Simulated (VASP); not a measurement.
# Pb (Fm-3m) in VASP: further runs

Pb is run at these levels: PBEsol; tasks: single point.

All numbers are computed with VASP 6.6.1; they aren't measurements. Logs are shortened: lines on timing, memory, paths and dates and some standing lists are left out, and cuts for length are marked.

### Step 1. The cell of the first run

It takes space group Fm-3m (No. 225, cubic). Conventional cell: a = 4.559 Å, b = 4.559 Å, c = 4.559 Å, α = 90.00°, β = 90.00°, γ = 90.00°. Within 4.2 Å of Pb (site symmetry m-3m) lie 12 Pb at 3.22 Å.

### Step 2. Single point, PBEsol

File INCAR:

```
SYSTEM = Pb
ALGO = Normal ; EDIFF = 1E-6
ENCUT = 500 ; GGA = PS
GGA_COMPAT = .FALSE. ; ISIF = 2
ISMEAR = -1 ; LASPH = .TRUE.
LCHARG = .FALSE. ; LREAL = .FALSE.
LWAVE = .FALSE. ; NBANDS = 13
NELM = 120 ; PREC = Accurate
SIGMA = 0.05
```

File KPOINTS:

```
k-points
0
G
  15 15 15
  0 0 0
```

File POSCAR:

```
Pb
1.0
    0.0000000000      2.2797021555      2.2797021555
    2.2797021555      0.0000000000      2.2797021555
    2.2797021555      2.2797021555      0.0000000000
Pb
1
Direct
    0.0000000000      0.0000000000      0.0000000000
```

Potentials or basis: VASP PAW PBE potentials, release 64 (Pb_d).

Run with:

```sh
cat potpaw_PBE.64/Pb_d/POTCAR > POTCAR
mpirun -np 1 vasp_std > vasp.out
```

OUTCAR:

```text
SYSTEM = Pb
   EDIFF = 1E-6
   ENCUT = 500
   GGA = PS
   ISIF = 2
   ISMEAR = -1
   LASPH = .TRUE.
   LREAL = .FALSE.
   NELM = 120
   PREC = Accurate

 ion  position               nearest neighbor table
   1  0.000  0.000  0.000-

  LATTYP: Found a face centered cubic cell.
 ALAT       =     4.5594043110

  Lattice vectors:

 A1 = (   0.0000000000,   2.2797021555,   2.2797021555)
 A2 = (   2.2797021555,   0.0000000000,   2.2797021555)
 A3 = (   2.2797021555,   2.2797021555,   0.0000000000)

Analysis of symmetry for initial positions (statically):
=====================================================================
 Subroutine PRICEL returns:
 Original cell was already a primitive cell.

 Routine SETGRP: Setting up the symmetry group for a
 face centered cubic supercell.

 Subroutine GETGRP returns: Found 48 space group operations
 (whereof 48 operations were pure point group operations)
 out of a pool of 48 trial point group operations.

The static configuration has the point symmetry O_h .

Analysis of symmetry for dynamics (positions and initial velocities):
=====================================================================
 Subroutine PRICEL returns:
 Original cell was already a primitive cell.

 Routine SETGRP: Setting up the symmetry group for a
 face centered cubic supercell.

 Subroutine GETGRP returns: Found 48 space group operations
 (whereof 48 operations were pure point group operations)
 out of a pool of 48 trial point group operations.

The dynamic configuration has the point symmetry O_h .

 Subroutine INISYM returns: Found 48 space group operations
 (whereof 48 operations are pure point group operations),
 and found     1 'primitive' translations

----------------------------------------------------------------------------------------

                                     Primitive cell

  volume of cell :      23.6954

  direct lattice vectors                    reciprocal lattice vectors
     0.000000000  2.279702155  2.279702155    -0.219326897  0.219326897  0.219326897
     2.279702155  0.000000000  2.279702155     0.219326897 -0.219326897  0.219326897
     2.279702155  2.279702155  0.000000000     0.219326897  0.219326897 -0.219326897

  length of vectors
     3.223985706  3.223985706  3.223985706     0.379885329  0.379885329  0.379885329

  position of ions in fractional coordinates (direct lattice)
     0.000000000  0.000000000  0.000000000

  ion indices of the primitive-cell ions
   primitive index   ion index
                 1           1

----------------------------------------------------------------------------------------

 KPOINTS: k-points

Automatic generation of k-mesh.
 Grid dimensions read from file:
 generate k-points for:   15   15   15

 Generating k-lattice:

  Cartesian coordinates                     Fractional coordinates (reciprocal lattice)
    -0.014621793  0.014621793  0.014621793     0.066666667  0.000000000  0.000000000
     0.014621793 -0.014621793  0.014621793     0.000000000  0.066666667  0.000000000
     0.014621793  0.014621793 -0.014621793     0.000000000  0.000000000  0.066666667

  Length of vectors
     0.025325689  0.025325689  0.025325689

  Shift w.r.t. Gamma in fractional coordinates (k-lattice)
     0.000000000  0.000000000  0.000000000

 Subroutine IBZKPT returns following result:
 ===========================================

 Found    120 irreducible k-points:

 Following reciprocal coordinates:
            Coordinates               Weight
  0.000000  0.000000  0.000000      1.000000
  0.066667  0.000000  0.000000      8.000000
  0.133333  0.000000  0.000000      8.000000
  0.200000  0.000000  0.000000      8.000000
  0.266667  0.000000  0.000000      8.000000
  0.333333  0.000000  0.000000      8.000000
[... 16 lines left out ...]
  0.133333  0.133333  0.000000      6.000000
  0.200000  0.133333  0.000000     24.000000
 [... further k-points ...]
   k-points           NKPTS =    120   k-points in BZ     NKDIM =    120   number of bands    NBANDS=     13
   number of dos      NEDOS =    301   number of ions     NIONS =      1
   total plane-waves  NPLWV =  13824
   dimension x,y,z NGX =    24 NGY =   24 NGZ =   24
   dimension x,y,z NGXF=    48 NGYF=   48 NGZF=   48
   ions per type =               1
   NGX,Y,Z   is equivalent  to a cutoff of  12.38, 12.38, 12.38 a.u.
   NGXF,Y,Z  is equivalent  to a cutoff of  24.75, 24.75, 24.75 a.u.
 SYSTEM =  Pb
   PREC   = accura    normal or accurate (medium, high low for compatibility)
   ISTART =      0    job   : 0-new  1-cont  2-samecut
   ICHARG =      2    charge: 1-file 2-atom 10-const
   ISPIN  =      1    spin polarized calculation?
   LNONCOLLINEAR =      F non collinear calculations
   LSORBIT =      F    spin-orbit coupling
   LASPH  =      T    aspherical Exc in radial PAW
   ENCUT  =  500.0 eV  36.75 Ry    6.06 a.u.   5.88  5.88  5.88*2*pi/ulx,y,z
   NELM   =    120;   NELMIN=  2; NELMDL= -5     # of ELM steps
   EDIFF  = 0.1E-05   stopping-criterion for ELM
   LREAL  =      F    real-space projection
   EDIFFG = 0.1E-04   stopping-criterion for IOM
   NSW    =      0    number of steps for IOM
   IBRION =     -1    ionic relax: 0-MD 1-quasi-New 2-CG
   NFREE  =      0    steps in history (QN), initial steepest desc. (CG)
   ISIF   =      2    stress and relaxation
   ISYM   =      2    0-nonsym 1-usesym 2-fastsym
   POTIM  = 0.5000    time-step for ionic-motion
   TEBEG  =    0.0;   TEEND  =   0.0 temperature during run
   PSTRESS=    0.0 pullay stress
   NELECT =      14.0000    total number of electrons
   NUPDOWN=      -1.0000    fix difference up-down
   EMIN   =  10.00;   EMAX   =-10.00  energy-range for DOS
   EFERMI =   0.00;   METHOD = LEGACY
   ISMEAR =    -1;   SIGMA  =   0.05  broadening in eV -4-tet -1-fermi 0-gaus
   EFERMI_NEDOS =   21; number of points for ismear=-14 and -15
   IALGO  =     38    algorithm
   IMIX   =      4    mixing-type and parameters
     AMIX     =   0.40;   BMIX     =  1.00
     AMIX_MAG =   1.60;   BMIX_MAG =  1.00
  volume/ion in A,a.u.               =      23.70       159.90
  Fermi-wavevector in a.u.,A,eV,Ry     =   1.373713  2.595942 25.675390  1.887088
  Thomas-Fermi vector in A             =   2.499205
   LORBIT       =      0    0 simple, 1 ext, 2 COOP (PROOUT), +10 PAW based schemes
   GGA     = PS    functional components
   LHFCALC =     F    Hartree Fock is set to
   AEXX    =    0.0000 exact exchange contribution
   IVDW    =     0    specifies the selected vdW correction
   LEPSILON=     F    determine dielectric tensor
   LRPA    =     F    only Hartree local field effects (RPA)
 non-spin polarized calculation
  energy-cutoff  :      500.00
  volume of cell :       23.70
 maximum number of plane-waves:       612
   NGX = 11   NGY = 11   NGZ = 11

 number of electron      14.0000004 magnetization

 Free energy of the ion-electron system (eV)
  ---------------------------------------------------
  ext. energy  EPLUGINS =         0.00000000
  ---------------------------------------------------
  free energy    TOTEN  =        -3.69005395 eV

  energy without entropy =       -3.68686059  energy(sigma->0) =       -3.68845727

 E-fermi :  10.4480     XC(G=0): -11.5852

 val. band max:       10.3429253703   @ k =  -0.2000   0.3333   0.1333
 cond. band min:      10.4717934046   @ k =  -0.2000   0.2000   0.0667
 fundamental gap:      0.1288680343
 Fermi energy:        10.4479601468

 k-point     1 :       0.0000    0.0000    0.0000
  band No.  band energies     occupation
      1      -7.0758      2.00000
      2      -7.0758      2.00000
      3      -7.0758      2.00000
      4      -6.7830      2.00000
      5      -6.7830      2.00000
      6      -3.5054      2.00000
      7      19.6658      0.00000
      8      19.6658      0.00000
      9      19.6658      0.00000
     10      19.9984      0.00000
     11      24.6650      0.00000
     12      24.7569      0.00000
     13      24.7569      0.00000

 k-point     2 :       0.0667    0.0000    0.0000
  band No.  band energies     occupation
      1      -7.0782      2.00000
      2      -7.0629      2.00000
      3      -7.0629      2.00000
      4      -6.7847      2.00000
      5      -6.7847      2.00000
      6      -3.3962      2.00000
      7      18.3234      0.00000
      8      19.5440      0.00000
      9      19.5440      0.00000
     10      19.9842      0.00000
     11      24.6808      0.00000
     12      24.9370      0.00000
     13      24.9370      0.00000

 k-point     3 :       0.1333    0.0000    0.0000
  band No.  band energies     occupation
      1      -7.0876      2.00000
      2      -7.0319      2.00000
      3      -7.0319      2.00000
      4      -6.7833      2.00000
      5      -6.7833      2.00000
      6      -3.0646      2.00000
      7      15.8647      0.00000
      8      19.2176      0.00000
      9      19.2176      0.00000
     10      20.0059      0.00000
     11      24.3104      0.00000
     12      25.1952      0.00000
     13      25.1952      0.00000
[... 305 lines left out ...]
 k-point    23 :       0.1333    0.1333    0.0000
  band No.  band energies     occupation
      1      -7.1365      2.00000
      2      -6.9808      2.00000
      3      -6.9808      2.00000
      4      -6.8512      2.00000
      5      -6.7428      2.00000
      6      -2.9192      2.00000
      7      17.4840      0.00000
      8      17.5764      0.00000
      9      17.5764      0.00000
     10      19.3316      0.00000
     11      22.0589      0.00000
     12      26.3269      0.00000
     13      26.3322      0.00000

 k-point    24 :       0.2000    0.1333    0.0000
  band No.  band energies     occupation
      1      -7.1582      2.00000
      2      -6.9455      2.00000
      3      -6.9376      2.00000
      4      -6.8748      2.00000
      5      -6.7171      2.00000
      6      -2.5099      2.00000
      7      15.1528      0.00000
      8      16.8882      0.00000
      9      17.6370      0.00000
     10      19.6613      0.00000
     11      20.9362      0.00000
     12      26.1302      0.00000
     13      26.6300      0.00000

 [... further k-points ...]

------------------------ aborting loop because EDIFF is reached ----------------------------------------

  FORCE on cell =-STRESS in cart. coord.  units (eV):
  Direction    XX          YY          ZZ          XY          YZ          ZX
  --------------------------------------------------------------------------------------
  -------------------------------------------------------------------------------------
  Total        2.9427461      2.9427461      2.9427461      0.0000000      0.0000000      0.0000000
  in kB      198.9752468    198.9752468    198.9752468      0.0000000      0.0000000      0.0000000
  external PRESSURE =     198.9752468 kB  Pullay stress =       0.0000000 kB

 VOLUME and BASIS-vectors are now :
 -----------------------------------------------------------------------------
  energy-cutoff  :      500.00
  volume of cell :       23.70
      direct lattice vectors                 reciprocal lattice vectors
     0.000000000  2.279702155  2.279702155    -0.219326897  0.219326897  0.219326897
     2.279702155  0.000000000  2.279702155     0.219326897 -0.219326897  0.219326897
     2.279702155  2.279702155  0.000000000     0.219326897  0.219326897 -0.219326897

 POSITION                                       TOTAL-FORCE (eV/Angst)
 -----------------------------------------------------------------------------------
      0.00000      0.00000      0.00000         0.000000      0.000000      0.000000
 -----------------------------------------------------------------------------------
    total drift:                               -0.000000      0.000000      0.000000

  FREE ENERGIE OF THE ION-ELECTRON SYSTEM (eV)
  ---------------------------------------------------
  free  energy   TOTEN  =        -3.6900539525 eV

  energy  without entropy=       -3.6868605938  energy(sigma->0) =       -3.68845727
```

Wall time 17 s (1 thread of Intel Xeon 8481C, shared host); peak memory 0.16 GiB.

What came out:

- Free energy: -3.6901 eV
- Pressure: 19.9 GPa
- Band gap on the k mesh: zero (bands 7 and 8 overlap by 11.54 eV)

Caveat: the cell stands under pressure; the PAW data sets were made with another functional, which shifts forces and pressure a little; spin-orbit coupling is left out, which moves the levels of the heavy elements.

(Continued in part 2 of 2.)

The gap in the log of VASP goes by the Fermi energy; the results here count the filled bands.